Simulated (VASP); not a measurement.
# ZnSe (zincblende type) (F-43m) in VASP: a series of runs, part 2 of 2

VASP 6.6.1. Earlier steps stand in the parts before.

### 3 Single point, PBE

Input file INCAR:

```
PREC = Accurate ; ENCUT = 520
EDIFF = 1E-6 ; ISMEAR = -1
SIGMA = 0.02 ; LREAL = F
LASPH = T ; NELM = 60
ALGO = Normal ; ISIF = 2
LWAVE = F ; LCHARG = F
GGA = PE ; NBANDS = 26
```

Input file KPOINTS:

```
Automatic mesh
0
Gamma
  6 5 6
```

Input file POSCAR:

```
ZnSe
1.0
   -2.8663503076      2.8663503076      0.0000000000
    0.0000000000      0.0000000000      5.7327006153
    2.8663503076      2.8663503076      0.0000000000
Zn Se
2 2
Direct
    0.0000000000      0.0000000000      0.0000000000
    0.5000000000      0.5000000000      0.5000000000
    0.0000000000      0.2500000000      0.5000000000
    0.5000000000      0.7500000000      0.0000000000
```

Potentials or basis: VASP PAW PBE potentials, release 64 (Zn, Se).

Run with:

```sh
> cat potpaw_PBE.64/Zn/POTCAR potpaw_PBE.64/Se/POTCAR > POTCAR
> mpirun -np 1 vasp_std > vasp.out
```

OUTCAR:

```text
PREC = Accurate
   ENCUT = 520
   EDIFF = 1E-6
   ISMEAR = -1
   LREAL = F
   LASPH = T
   NELM = 60
   ISIF = 2
   GGA = PE

 ion  position               nearest neighbor table
   1  0.000  0.000  0.000-   3 2.48   4 2.48   3 2.48   4 2.48
   2  0.500  0.500  0.500-   3 2.48   4 2.48   4 2.48   3 2.48
   3  0.000  0.250  0.500-   1 2.48   2 2.48   1 2.48   2 2.48
   4  0.500  0.750  0.000-   1 2.48   2 2.48   2 2.48   1 2.48

  LATTYP: Found a simple tetragonal cell.
[... 909 lines left out ...]
  FORCE on cell =-STRESS in cart. coord.  units (eV):
  Direction    XX          YY          ZZ          XY          YZ          ZX
  --------------------------------------------------------------------------------------
  -------------------------------------------------------------------------------------
  Total        0.1262011      0.1262011      0.1022892      0.0000000      0.0000000      0.0000000
  in kB        2.1464753      2.1464753      1.7397735      0.0000000      0.0000000      0.0000000
  external PRESSURE =       2.0109080 kB  Pullay stress =       0.0000000 kB

 VOLUME and BASIS-vectors are now :
 -----------------------------------------------------------------------------
  energy-cutoff  :      520.00
  volume of cell :       94.20
      direct lattice vectors                 reciprocal lattice vectors
    -2.866350308  2.866350308  0.000000000    -0.174437855  0.174437855  0.000000000
     0.000000000  0.000000000  5.732700615     0.000000000  0.000000000  0.174437855
     2.866350308  2.866350308  0.000000000     0.174437855  0.174437855  0.000000000

 POSITION                                       TOTAL-FORCE (eV/Angst)
 -----------------------------------------------------------------------------------
      0.00000      0.00000      0.00000         0.000000     -0.000000      0.000000
      0.00000      2.86635      2.86635         0.000000     -0.000000      0.000000
      1.43318      1.43318      1.43318        -0.000000      0.000000     -0.000000
     -1.43318      1.43318      4.29953        -0.000000      0.000000     -0.000000
 -----------------------------------------------------------------------------------
    total drift:                                0.000000      0.000000     -0.000002

  FREE ENERGIE OF THE ION-ELECTRON SYSTEM (eV)
  ---------------------------------------------------
  free  energy   TOTEN  =       -12.0623436672 eV

  energy  without entropy=      -12.0623436672  energy(sigma->0) =      -12.06234367
```

OSZICAR:

```text
N       E                     dE             d eps       ncg     rms          rms(c)
DAV:   1     0.232394481819E+03    0.23239E+03   -0.16883E+04  1560   0.157E+03
DAV:   2     0.926081991303E+01   -0.22313E+03   -0.21399E+03  1624   0.332E+02
DAV:   3    -0.122165320837E+02   -0.21477E+02   -0.21298E+02  1908   0.103E+02
DAV:   4    -0.126399655714E+02   -0.42343E+00   -0.42275E+00  1750   0.144E+01
DAV:   5    -0.126426486314E+02   -0.26831E-02   -0.26826E-02  1876   0.113E+00    0.632E+00
DAV:   6    -0.120827702530E+02    0.55988E+00   -0.12310E+00  2264   0.285E+01    0.484E+00
DAV:   7    -0.120611745297E+02    0.21596E-01   -0.60843E-01  1680   0.477E+00    0.196E+00
DAV:   8    -0.120616797546E+02   -0.50522E-03   -0.12225E-02  1730   0.108E+00    0.593E-01
DAV:   9    -0.120621043187E+02   -0.42456E-03   -0.33244E-03  2050   0.808E-01    0.103E-01
DAV:  10    -0.120622380010E+02   -0.13368E-03   -0.49342E-04  1758   0.322E-01    0.439E-02
DAV:  11    -0.120623369689E+02   -0.98968E-04   -0.17677E-04  1622   0.106E-01    0.963E-03
DAV:  12    -0.120623428512E+02   -0.58823E-05   -0.15612E-05  1860   0.275E-02    0.637E-03
DAV:  13    -0.120623436672E+02   -0.81602E-06   -0.56283E-06  1608   0.253E-02
   1 F= -.12062344E+02 E0= -.12062344E+02  d E =-.352081E-10
```

stdout:

```text
POSCAR found type information on POSCAR ZnSe
 POSCAR found :  2 types and       4 ions
 scaLAPACK will be used
 LDA part: xc-table for (Slater+PW92), standard interpolation
 POSCAR, INCAR and KPOINTS ok, starting setup
 FFT: planning ... GRIDC
 FFT: planning ... GRID_SOFT
 FFT: planning ... GRID
 WAVECAR not read
 entering main loop
```

It took 82 s on 1 thread of Intel Xeon Platinum 8259CL at 2.50GHz (Skylake/Cascade Lake), shared host; peak memory 0.22 GiB.

Results:

| Quantity | Value |
| --- | --- |
| Free energy | -12.0623 eV |
| Pressure | 0.2 GPa |
| Band gap on the k mesh | 1.15 eV |

Levels at points of the mesh, in eV from the valence-band top:
```csv
k point,band 16,band 17,band 18,band 19,band 20,band 21
"(0.00, 0.00, 0.00)",0.00,0.00,0.00,1.15,3.06,3.46
"(0.50, 0.00, 0.00)",-2.41,-0.86,-0.86,4.05,4.05,6.34
"(0.50, 0.00, 0.50)",-2.07,-2.07,-2.07,3.06,3.06,3.46
```

### 4 Single point, PBE

Input file INCAR:

```
SYSTEM = ZnSe
ALGO     = Normal         ! electronic algorithm
EDIFF    = 1E-6           ! SCF threshold, eV
ENCUT    = 520            ! plane-wave cutoff, eV
GGA      = PE             ! functional
ISIF     = 2              ! what is computed and relaxed
ISMEAR   = -1             ! smearing method
LASPH    = .True.         ! aspherical terms in the spheres
LCHARG   = .False.        ! write CHGCAR
LREAL    = .False.        ! projectors in reciprocal space
LWAVE    = .False.        ! write WAVECAR
NBANDS   = 26             ! bands
NELM     = 100            ! most SCF steps
PREC     = Accurate       ! precision mode
SIGMA    = 0.02           ! smearing width, eV
```

Input file KPOINTS:

```
k-points
0
Gamma
  6 5 6
  0 0 0
```

POSCAR is that of step 3.

Run with:

```sh
> cat potpaw_PBE.64/Zn/POTCAR potpaw_PBE.64/Se/POTCAR > POTCAR
> mpirun -np 1 vasp_std > vasp.out
```

Run time: 1.9 min. Hardware: 1 thread of Intel Xeon Platinum 8259CL at 2.50GHz (Skylake/Cascade Lake), shared host; peak memory 0.23 GiB.

The run converged. Its results:

```yaml
Free_energy: -12.0623 eV
Pressure: 0.2 GPa
Band_gap_on_the_k_mesh: 1.15 eV
```

Levels at points of the mesh, in eV from the valence-band top:
| k point | band 15 | band 16 | band 17 | band 18 | band 19 | band 20 | band 21 | band 22 |
| --- | --- | --- | --- | --- | --- | --- | --- | --- |
| (0.00, 0.00, 0.00) | -2.07 | 0.00 | 0.00 | 0.00 | 1.15 | 3.06 | 3.46 | 5.81 |
| (0.50, 0.00, 0.00) | -2.41 | -2.41 | -0.86 | -0.86 | 4.05 | 4.05 | 6.34 | 6.34 |
| (0.50, 0.00, 0.50) | -2.07 | -2.07 | -2.07 | -2.07 | 3.06 | 3.06 | 3.46 | 3.46 |

### 5 Relaxation of cell and atoms, PBE

This run uses another cell than the first one, of 23.88 Å³/atom.

Input file INCAR:

```
PREC = Accurate ; ENCUT = 600
EDIFF = 1E-6 ; ISMEAR = -1
SIGMA = 0.02 ; LREAL = F
LASPH = T ; NELM = 60
ALGO = Normal ; ISIF = 3
LWAVE = F ; LCHARG = F
GGA = PE ; IBRION = 2
NSW = 60 ; EDIFFG = -0.005
```

Input file KPOINTS:

```
Automatic mesh
0
Gamma
  10 10 10
```

Input file POSCAR:

```
ZnSe
1.0
    0.0000000000      2.8798249876      2.8798249876
    2.8798249876      0.0000000000      2.8798249876
    2.8798249876      2.8798249876      0.0000000000
Zn Se
1 1
Direct
    0.0000000000      0.0000000000      0.0000000000
    0.2500000000      0.2500000000      0.2500000000
```

Run with:

```sh
> cat potpaw_PBE.64/Zn/POTCAR potpaw_PBE.64/Se/POTCAR > POTCAR
> mpirun -np 1 vasp_std > vasp.out
```

Run time: 1.9 min. Hardware: 1 thread of Intel Xeon Platinum 8259CL at 2.50GHz (Skylake/Cascade Lake), shared host; peak memory 0.23 GiB.

The run converged. Its results:

```yaml
Free_energy: -6.0330 eV
Relaxed_volume: 23.64 Å³/atom
Relaxed_cell: a = 4.059 Å, b = 4.059 Å, c = 4.059 Å, α = 60.00°, β = 60.00°, γ = 60.00°
Space_group_after_relaxing_to_0.1_Å: F-43m (No. 216)
Energy_gained_by_relaxing: 0.5 meV/atom
Ionic_steps: 3
Pressure_after_relaxing: 0.0 GPa
Band_gap_on_the_k_mesh: 1.14 eV
```

Step by step:
```csv
step,energy change (eV),largest force (eV/Å),pressure (GPa),volume (Å³)
1,0.0000,0.0000,-0.58,47.77
2,-0.0009,0.0000,0.23,47.17
3,-0.0010,0.0000,0.00,47.28
```

Final structure:
```yaml
crystal:
  lattice:
    - [0.00000, 2.87008, 2.87008]
    - [2.87008, 0.00000, 2.87008]
    - [2.87008, 2.87008, 0.00000]
  atoms:
    - { symbol: Zn, position: [0.00000, 0.00000, 0.00000] }
    - { symbol: Se, position: [0.25000, 0.25000, 0.25000] }
```

Levels at points of the mesh, in eV from the valence-band top:
```
           k point  band 7  band 8  band 9  band 10  band 11  band 12
(0.00, 0.00, 0.00)    0.00    0.00    0.00     1.14     5.81     5.81
(0.50, 0.00, 0.00)   -4.99   -0.81   -0.81     2.48     6.39     6.39
(0.50, 0.50, 0.00)   -4.59   -2.05   -2.05     3.07     3.46    10.47
```

### 6 The runs side by side

| task | cell | k mesh | cutoff (eV) | gap on the mesh (eV) | pressure (GPa) |
| --- | --- | --- | --- | --- | --- |
| single point | a = 4.054 Å, angles 60.0°, 2 atoms, atomic positions A | 10 × 10 × 10 | 520 | 1.15 | 0.2 |
| single point | a = 4.054, b = 5.733 Å, 4 atoms, atomic positions B | 6 × 5 × 6 | 520 | 1.15 | 0.2 |
| relaxation of cell and atoms | relaxed from a = 4.073 Å, angles 60.0°, 2 atoms, atomic positions A | 10 × 10 × 10 | 600 | 1.14 | 0.0 |

Alike in all rows: level PBE; potentials or basis VASP PAW PBE potentials, release 64 (Zn, Se); no spin polarisation; smearing fermi-dirac 0.02 eV.

Total energies depend on the potentials used, so only differences within one code and one set of settings carry meaning.
